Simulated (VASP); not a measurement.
# TiW4 (P6_3/mmc) in VASP: notebook

The runs below take TiW4 through single point, with PBE.

Program: VASP 6.6.1. These are calculated values, not measurements. Logs are shortened: lines on timing, memory, paths and dates and some standing lists are left out, and cuts for length are marked.

### Step 1. The cell of the first run

Symmetry: P6_3/mmc, No. 194, hexagonal system. Conventional cell: a = 2.881 Å, b = 2.881 Å, c = 23.259 Å, α = 90.00°, β = 90.00°, γ = 120.00°. Within 3.8 Å of Ti (site symmetry -6m2) lie 6 W at 2.86 Å and 6 Ti at 2.88 Å. W (site symmetry 3m) has 12 W at 2.86 to 2.88 Å within 3.8 Å. Within 3.8 Å of W (site symmetry 3m) lie 9 W at 2.86 to 2.88 Å and 3 Ti at 2.86 Å.

### Step 2. Single point, PBE

Input file INCAR:

```
SYSTEM = TiW4
PREC = Accurate
ENCUT = 520
EDIFF = 1E-6
ISMEAR = 0
SIGMA = 0.1
LREAL = .FALSE.
LASPH = .TRUE.
NELM = 80
ALGO = Fast
ISIF = 2
LWAVE = .FALSE.
LCHARG = .FALSE.
GGA = PE
NBANDS = 79
```

Input file KPOINTS:

```
Automatic mesh
0
G
  6 6 1
  0 0 0
```

Input file POSCAR:

```
TiW4
1.0
    2.8807132300      0.0000000000      0.0000000000
   -1.4403566100      2.4947708400      0.0000000000
    0.0000000000      0.0000000000     23.2591926200
Ti W
2 8
Direct
    0.3333333300      0.6666666700      0.7500000000
    0.6666666700      0.3333333300      0.2500000000
    0.3333333300      0.6666666700      0.9500000000
    0.3333333300      0.6666666700      0.1500000000
    0.3333333300      0.6666666700      0.3500000000
    0.3333333300      0.6666666700      0.5500000000
    0.6666666700      0.3333333300      0.0500000000
    0.6666666700      0.3333333300      0.4500000000
    0.6666666700      0.3333333300      0.6500000000
    0.6666666700      0.3333333300      0.8500000000
```

Potentials or basis: VASP PAW PBE potentials, release 64 (Ti_sv, W_sv).

Command:

```sh
cat potpaw_PBE.64/Ti_sv/POTCAR potpaw_PBE.64/W_sv/POTCAR > POTCAR
mpirun -np 1 vasp_std > vasp.out
```

OUTCAR:

```text
SYSTEM = TiW4
   PREC = Accurate
   ENCUT = 520
   EDIFF = 1E-6
   ISMEAR = 0
   LREAL = .FALSE.
   LASPH = .TRUE.
   NELM = 80
   ISIF = 2
   GGA = PE

 ion  position               nearest neighbor table
   1  0.333  0.667  0.750-   9 2.86  10 2.86   9 2.86  10 2.86   9 2.86  10 2.86
   2  0.667  0.333  0.250-   4 2.86   5 2.86   4 2.86   5 2.86   4 2.86   5 2.86
   3  0.333  0.667  0.950-   7 2.86  10 2.86   7 2.86  10 2.86   7 2.86  10 2.86
   4  0.333  0.667  0.150-   2 2.86   7 2.86   2 2.86   7 2.86   2 2.86   7 2.86
   5  0.333  0.667  0.350-   2 2.86   8 2.86   2 2.86   8 2.86   2 2.86   8 2.86
   6  0.333  0.667  0.550-   8 2.86   9 2.86   8 2.86   9 2.86   8 2.86   9 2.86
   7  0.667  0.333  0.050-   3 2.86   4 2.86   3 2.86   4 2.86   3 2.86   4 2.86
   8  0.667  0.333  0.450-   6 2.86   5 2.86   6 2.86   5 2.86   6 2.86   5 2.86
   9  0.667  0.333  0.650-   1 2.86   6 2.86   1 2.86   6 2.86   1 2.86   6 2.86
  10  0.667  0.333  0.850-   1 2.86   3 2.86   1 2.86   3 2.86   1 2.86   3 2.86

  LATTYP: Found a hexagonal cell.
 ALAT       =     2.8807132300
 C/A-ratio  =     8.0741090011

  Lattice vectors:

 A1 = (   2.8807132300,   0.0000000000,   0.0000000000)
 A2 = (  -1.4403566100,   2.4947708400,   0.0000000000)
 A3 = (   0.0000000000,   0.0000000000,  23.2591926200)

Analysis of symmetry for initial positions (statically):
=====================================================================
 Subroutine PRICEL returns:
 Original cell was already a primitive cell.

 Routine SETGRP: Setting up the symmetry group for a
 hexagonal supercell.

 Subroutine GETGRP returns: Found 24 space group operations
 (whereof 12 operations were pure point group operations)
 out of a pool of 24 trial point group operations.

The static configuration has the point symmetry D_3d.
 The point group associated with its full space group is D_6h.

Analysis of symmetry for dynamics (positions and initial velocities):
=====================================================================
 Subroutine PRICEL returns:
 Original cell was already a primitive cell.

 Routine SETGRP: Setting up the symmetry group for a
 hexagonal supercell.

 Subroutine GETGRP returns: Found 24 space group operations
 (whereof 12 operations were pure point group operations)
 out of a pool of 24 trial point group operations.

The dynamic configuration has the point symmetry D_3d.
 The point group associated with its full space group is D_6h.

 Subroutine INISYM returns: Found 24 space group operations
 (whereof 12 operations are pure point group operations),
 and found     1 'primitive' translations

----------------------------------------------------------------------------------------

                                     Primitive cell

  volume of cell :     167.1573

  direct lattice vectors                    reciprocal lattice vectors
     2.880713230  0.000000000  0.000000000     0.347136254  0.200419209  0.000000000
    -1.440356610  2.494770840  0.000000000     0.000000000  0.400838419  0.000000000
     0.000000000  0.000000000 23.259192620     0.000000000  0.000000000  0.042993754

  length of vectors
     2.880713230  2.880713229 23.259192620     0.400838419  0.400838419  0.042993754

  position of ions in fractional coordinates (direct lattice)
     0.333333330  0.666666670  0.750000000
     0.666666670  0.333333330  0.250000000
     0.333333330  0.666666670  0.950000000
     0.333333330  0.666666670  0.150000000
     0.333333330  0.666666670  0.350000000
     0.333333330  0.666666670  0.550000000
     0.666666670  0.333333330  0.050000000
     0.666666670  0.333333330  0.450000000
     0.666666670  0.333333330  0.650000000
     0.666666670  0.333333330  0.850000000

  ion indices of the primitive-cell ions
   primitive index   ion index
                 1           1
                 2           2
                 3           3
                 4           4
                 5           5
                 6           6
                 7           7
                 8           8
                 9           9
                10          10

----------------------------------------------------------------------------------------

 KPOINTS: Automatic mesh

Automatic generation of k-mesh.
 Grid dimensions read from file:
 generate k-points for:    6    6    1

 Generating k-lattice:

  Cartesian coordinates                     Fractional coordinates (reciprocal lattice)
     0.057856042  0.033403201  0.000000000     0.166666667  0.000000000  0.000000000
     0.000000000  0.066806403  0.000000000     0.000000000  0.166666667  0.000000000
     0.000000000  0.000000000  0.042993754     0.000000000  0.000000000  1.000000000

  Length of vectors
     0.066806403  0.066806403  0.042993754

  Shift w.r.t. Gamma in fractional coordinates (k-lattice)
     0.000000000  0.000000000  0.000000000

 Subroutine IBZKPT returns following result:
 ===========================================

 Found      7 irreducible k-points:

 Following reciprocal coordinates:
            Coordinates               Weight
  0.000000  0.000000  0.000000      1.000000
  0.166667 -0.000000  0.000000      6.000000
  0.333333  0.000000  0.000000      6.000000
  0.500000 -0.000000  0.000000      3.000000
  0.166667  0.166667  0.000000      6.000000
  0.333333  0.166667  0.000000     12.000000
  0.333333  0.333333  0.000000      2.000000
   k-points           NKPTS =      7   k-points in BZ     NKDIM =      7   number of bands    NBANDS=     79
   number of dos      NEDOS =    301   number of ions     NIONS =     10
   total plane-waves  NPLWV = 103680
   dimension x,y,z NGX =    24 NGY =   24 NGZ =  180
   dimension x,y,z NGXF=    48 NGYF=   48 NGZF=  360
   ions per type =               2   8
   NGX,Y,Z   is equivalent  to a cutoff of  13.85, 13.85, 12.87 a.u.
   NGXF,Y,Z  is equivalent  to a cutoff of  27.70, 27.70, 25.73 a.u.
 SYSTEM =  TiW4
   PREC   = accura    normal or accurate (medium, high low for compatibility)
   ISTART =      0    job   : 0-new  1-cont  2-samecut
   ICHARG =      2    charge: 1-file 2-atom 10-const
   ISPIN  =      1    spin polarized calculation?
   LNONCOLLINEAR =      F non collinear calculations
   LSORBIT =      F    spin-orbit coupling
   LASPH  =      T    aspherical Exc in radial PAW
   ENCUT  =  520.0 eV  38.22 Ry    6.18 a.u.   5.36  5.36 43.25*2*pi/ulx,y,z
   NELM   =     80;   NELMIN=  2; NELMDL= -5     # of ELM steps
   EDIFF  = 0.1E-05   stopping-criterion for ELM
   LREAL  =      F    real-space projection
   EDIFFG = 0.1E-04   stopping-criterion for IOM
   NSW    =      0    number of steps for IOM
   IBRION =     -1    ionic relax: 0-MD 1-quasi-New 2-CG
   NFREE  =      0    steps in history (QN), initial steepest desc. (CG)
   ISIF   =      2    stress and relaxation
   ISYM   =      2    0-nonsym 1-usesym 2-fastsym
   POTIM  = 0.5000    time-step for ionic-motion
   TEBEG  =    0.0;   TEEND  =   0.0 temperature during run
   PSTRESS=    0.0 pullay stress
   NELECT =     136.0000    total number of electrons
   NUPDOWN=      -1.0000    fix difference up-down
   EMIN   =  10.00;   EMAX   =-10.00  energy-range for DOS
   EFERMI =   0.00;   METHOD = LEGACY
   ISMEAR =     0;   SIGMA  =   0.10  broadening in eV -4-tet -1-fermi 0-gaus
   EFERMI_NEDOS =   21; number of points for ismear=-14 and -15
   IALGO  =     68    algorithm
   IMIX   =      4    mixing-type and parameters
     AMIX     =   0.40;   BMIX     =  1.00
     AMIX_MAG =   1.60;   BMIX_MAG =  1.00
  volume/ion in A,a.u.               =      16.72       112.80
  Fermi-wavevector in a.u.,A,eV,Ry     =   1.528314  2.888095 31.779737  2.335745
  Thomas-Fermi vector in A             =   2.636090
   LORBIT       =      0    0 simple, 1 ext, 2 COOP (PROOUT), +10 PAW based schemes
   GGA     = PE    functional components
   LHFCALC =     F    Hartree Fock is set to
   AEXX    =    0.0000 exact exchange contribution
   IVDW    =     0    specifies the selected vdW correction
   LEPSILON=     F    determine dielectric tensor
   LRPA    =     F    only Hartree local field effects (RPA)
 non-spin polarized calculation
 RMM-DIIS sequential band-by-band and
 Gauss-broadening in eV      SIGMA  =   0.10
  energy-cutoff  :      520.00
  volume of cell :      167.16
 maximum number of plane-waves:      4563
 NGX is ok and might be reduce to    24

 number of electron     136.0000011 magnetization

 Free energy of the ion-electron system (eV)
  ---------------------------------------------------
  ext. energy  EPLUGINS =         0.00000000
  ---------------------------------------------------
  free energy    TOTEN  =      -114.49306409 eV

  energy without entropy =     -114.38708509  energy(sigma->0) =     -114.44007459

 E-fermi :   9.9637     XC(G=0): -13.0052

 val. band max:        9.9364731830   @ k =   0.0000   0.0000   0.0000
 cond. band min:       9.9741989920   @ k =   0.3333   0.1667   0.0000
 fundamental gap:      0.0377258090
 Fermi energy:         9.9636550903

 k-point     1 :       0.0000    0.0000    0.0000
  band No.  band energies     occupation
      1     -63.7610      2.00000
      2     -63.7610      2.00000
      3     -63.7309      2.00000
      4     -63.7309      2.00000
      5     -63.6983      2.00000
      6     -63.6983      2.00000
[... 71 lines left out ...]
     78      10.7809      0.00000
     79      10.7920      0.00000

 k-point     2 :       0.1667   -0.0000    0.0000
  band No.  band energies     occupation
      1     -63.7408      2.00000
      2     -63.7408      2.00000
      3     -63.7137      2.00000
      4     -63.7136      2.00000
      5     -63.6847      2.00000
      6     -63.6847      2.00000
[... 71 lines left out ...]
     78      10.7990      0.00000
     79      10.8568      0.00000

 k-point     3 :       0.3333    0.0000    0.0000
  band No.  band energies     occupation
      1     -63.6972      2.00000
      2     -63.6972      2.00000
      3     -63.6781      2.00000
      4     -63.6781      2.00000
      5     -63.6584      2.00000
      6     -63.6584      2.00000
[... 71 lines left out ...]
     78      12.7133      0.00000
     79      12.8349      0.00000

 k-point     4 :       0.5000   -0.0000    0.0000
  band No.  band energies     occupation
      1     -63.6718      2.00000
      2     -63.6718      2.00000
      3     -63.6592      2.00000
      4     -63.6592      2.00000
      5     -63.6465      2.00000
      6     -63.6464      2.00000
[... 71 lines left out ...]
     78      13.5693      0.00000
     79      13.6073      0.00000

 k-point     5 :       0.1667    0.1667    0.0000
  band No.  band energies     occupation
      1     -63.7087      2.00000
      2     -63.7087      2.00000
      3     -63.6871      2.00000
      4     -63.6871      2.00000
      5     -63.6648      2.00000
      6     -63.6648      2.00000
[... 71 lines left out ...]
     78      11.5131      0.00000
     79      11.5496      0.00000

 k-point     6 :       0.3333    0.1667    0.0000
  band No.  band energies     occupation
      1     -63.6719      2.00000
      2     -63.6719      2.00000
      3     -63.6592      2.00000
      4     -63.6592      2.00000
      5     -63.6464      2.00000
      6     -63.6464      2.00000
[... 71 lines left out ...]
     78      12.8869      0.00000
     79      12.9079      0.00000

 k-point     7 :       0.3333    0.3333    0.0000
  band No.  band energies     occupation
      1     -63.6523      2.00000
      2     -63.6523      2.00000
      3     -63.6523      2.00000
      4     -63.6523      2.00000
      5     -63.6419      2.00000
      6     -63.6419      2.00000
[... 71 lines left out ...]
     78      12.9303      0.00000
     79      13.0794      0.00000

------------------------ aborting loop because EDIFF is reached ----------------------------------------

  FORCE on cell =-STRESS in cart. coord.  units (eV):
  Direction    XX          YY          ZZ          XY          YZ          ZX
  --------------------------------------------------------------------------------------
  -------------------------------------------------------------------------------------
  Total       -6.7137220     -6.7137220      5.9926003     -0.0000000      0.0000000      0.0000000
  in kB      -64.3500095    -64.3500096     57.4381672     -0.0000001      0.0000000      0.0000000
  external PRESSURE =     -23.7539506 kB  Pullay stress =       0.0000000 kB

 VOLUME and BASIS-vectors are now :
 -----------------------------------------------------------------------------
  energy-cutoff  :      520.00
  volume of cell :      167.16
      direct lattice vectors                 reciprocal lattice vectors
     2.880713230  0.000000000  0.000000000     0.347136254  0.200419209  0.000000000
    -1.440356610  2.494770840  0.000000000     0.000000000  0.400838419  0.000000000
     0.000000000  0.000000000 23.259192620     0.000000000  0.000000000  0.042993754

 POSITION                                       TOTAL-FORCE (eV/Angst)
 -----------------------------------------------------------------------------------
     -0.00000      1.66318     17.44439        -0.000000      0.000000      0.000000
      1.44036      0.83159      5.81480         0.000000     -0.000000      0.000000
     -0.00000      1.66318     22.09623        -0.000000      0.000000      0.111480
     -0.00000      1.66318      3.48888         0.000000     -0.000000      0.230571
     -0.00000      1.66318      8.14072         0.000000     -0.000000     -0.230571
     -0.00000      1.66318     12.79256        -0.000000     -0.000000     -0.111480
      1.44036      0.83159      1.16296         0.000000     -0.000000     -0.111480
      1.44036      0.83159     10.46664         0.000000     -0.000000      0.111480
      1.44036      0.83159     15.11848        -0.000000      0.000000      0.230571
      1.44036      0.83159     19.77031        -0.000000      0.000000     -0.230571
 -----------------------------------------------------------------------------------
    total drift:                               -0.000030      0.000017     -0.000002

  FREE ENERGIE OF THE ION-ELECTRON SYSTEM (eV)
  ---------------------------------------------------
  free  energy   TOTEN  =      -114.4930640926 eV

  energy  without entropy=     -114.3870850941  energy(sigma->0) =     -114.44007459
```

Run time: 5.5 min. Hardware: 1 thread of Intel Xeon Platinum 8259CL at 2.50GHz (Skylake/Cascade Lake), shared host; peak memory 0.35 GiB.

What came out:

- Free energy: -114.4931 eV
- Pressure: -2.4 GPa
- Largest force: 0.231 eV/Å
- Band gap on the k mesh: zero (bands 68 and 69 overlap by 0.92 eV)

Forces on the atoms (eV/Å):
```
Ti   0.000  0.000  0.000
Ti   0.000  0.000  0.000
W    0.000  0.000  0.111
W    0.000  0.000  0.231
W    0.000  0.000 -0.231
W    0.000  0.000 -0.111
W    0.000  0.000 -0.111
W    0.000  0.000  0.111
W    0.000  0.000  0.231
W    0.000  0.000 -0.231
```

Stress tensor (GPa, compression positive):
```
-6.44  0.00  0.00
 0.00 -6.44  0.00
 0.00  0.00  5.74
```

Levels at points of the mesh, in eV from the Fermi level:
| k point | band 65 | band 66 | band 67 | band 68 | band 69 | band 70 | band 71 | band 72 | band 73 | band 74 |
| --- | --- | --- | --- | --- | --- | --- | --- | --- | --- | --- |
| (0.00, 0.00, 0.00) | -0.35 | -0.29 | -0.29 | -0.25 | -0.20 | -0.03 | -0.03 | 0.03 | 0.03 | 0.20 |
| (0.50, 0.00, 0.00) | 0.11 | 0.41 | 0.58 | 0.59 | 0.60 | 0.83 | 0.99 | 1.01 | 1.08 | 1.63 |

Caveat: the k points lie up to 0.42 Å⁻¹ apart, too coarse for converged energies and pressures of a metal; spin-orbit coupling is left out, which moves the levels of the heavy elements.

(Part 1 of 2 ends here.)

The gap in the log of VASP goes by the Fermi energy; the results here count the filled bands.